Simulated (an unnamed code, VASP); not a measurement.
KI in VASP and in the unnamed code

```xyz
2
Lattice="0.0000 3.5891 3.5891 3.5891 0.0000 3.5891 3.5891 3.5891 0.0000" Properties=species:S:1:pos:R:3 pbc="T T T"
K     0.0000    0.0000    0.0000
I     3.5891    3.5891    3.5891
```

Alike in both runs: functional PBE; k mesh 6 × 6 × 6; occupations gaussian, width 0.02 eV; no spin polarisation.

The unnamed code relaxed the structure, and its values are those at the end. VASP's run is a single point on that final structure, the one shown.

```csv
,VASP,unnamed code
version,VASP 6.6.1,unnamed code
potentials or method,"VASP PAW PBE potentials, release 64 (K_sv, I)","scalar-relativistic, plane waves, PAW"
plane-wave cutoff (eV),500,420
valence electrons in the cell,16,26
```

|  | VASP | unnamed code | unnamed code less VASP |
| --- | --- | --- | --- |
| gap on the k mesh at the Fermi level (eV) | 3.86 | 3.86 | +0.004 |
| least direct gap on the mesh (eV) | 3.86 | 3.86 | +0.004 |
| pressure (GPa) | 0.0 | 0.0 | -0.03 |

VASP's potentials hold 16 valence electrons a cell and the unnamed code's 26, so a difference there can come from the potentials and not from the codes.

Spin-orbit coupling is off throughout.

Run times:

|  | VASP | unnamed code |
| --- | --- | --- |
| wall time | not given | 4.1 s |
| run on | 1 core | 1 thread |
| processor | Intel Xeon 8259CL | Intel Xeon 6975P-C (Granite Rapids) |
| launch command | `mpirun -np 1 vasp_std > vasp.out` | `dft run input.yaml --threads 1 --pin off --max-ram 2048MiB --backend cpu --events-out ev --progress --plain --runs-dir out` |

Each run was timed once on a shared host, so it is rough. The unnamed code's time covers its whole relaxation, of 4 steps. The unnamed code was a development build. These times show the scale of the cost.
